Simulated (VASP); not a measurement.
Wanted: the native input for a VASP 6.6.1 run.

```yaml
Task: single point
Functional: PBE
Potentials_or_basis: VASP PAW PBE potentials, release 64 (Sc_sv, Sn_d, Se)
Cutoff: 520 eV
k_mesh: 12 × 12 × 2
Occupations: gaussian, width 0.02 eV
Spin: no spin polarisation
Dipole_correction: no
Further_INCAR_settings: ALGO = Normal; EDIFF = 1e-06; NBANDS = 43
```

The structure of Sc2SnSe5 lies in POSCAR:

```
Sc2SnSe5
1.0
    3.8767641881      0.0000000000      0.0000000000
   -1.9383820940      3.3573762714      0.0000000000
    0.0000000000      0.0000000000     17.4560907905
Sc Sn Se
2 1 5
Direct
    0.6666666667      0.3333333333      0.3976618048
    0.3333333333      0.6666666667      0.6023381952
    0.0000000000      0.0000000000      0.0000000000
    0.6666666667      0.3333333333      0.0912584121
    0.3333333333      0.6666666667      0.9087415879
    0.3333333333      0.6666666667      0.3204107485
    0.6666666667      0.3333333333      0.6795892515
    0.0000000000      0.0000000000      0.5000000000
```

These files were run (other wordings do the same):

INCAR

```
  PREC = Accurate
  ENCUT = 520
  EDIFF = 1E-6
  ISMEAR = 0
  SIGMA = 0.02
  LREAL = F
  LASPH = T
  NELM = 80
  ALGO = Normal
  ISIF = 2
  LWAVE = F
  LCHARG = F
  GGA = PE
  NBANDS = 43
```

KPOINTS

```
regular mesh
0
Gamma
  12 12 2
```

Potentials or basis: VASP PAW PBE potentials, release 64 (Sc_sv, Sn_d, Se).

Launch:

```console
$ cat potpaw_PBE.64/Sc_sv/POTCAR potpaw_PBE.64/Sn_d/POTCAR potpaw_PBE.64/Se/POTCAR > POTCAR
$ mpirun -np 1 vasp_std > vasp.out
```

It gave:

| Quantity | Value |
| --- | --- |
| Pressure | 0.1 GPa |
| Largest force | 0.031 eV/Å |
| Band gap on the k mesh | 0.79 eV (least direct gap 1.09 eV) |

Caveat: semilocal functionals underestimate gaps, and a narrow one can read as zero; spin-orbit coupling is left out, which moves the levels of the heavy elements; this functional lacks dispersion, which binds layers or chains, so the pressure and a relaxed spacing across them are unreliable.

Run time: 6.6 min on 1 thread of Intel(R) Xeon(R) 6975P-C (Granite Rapids) (shared host), peak memory 0.56 GiB.
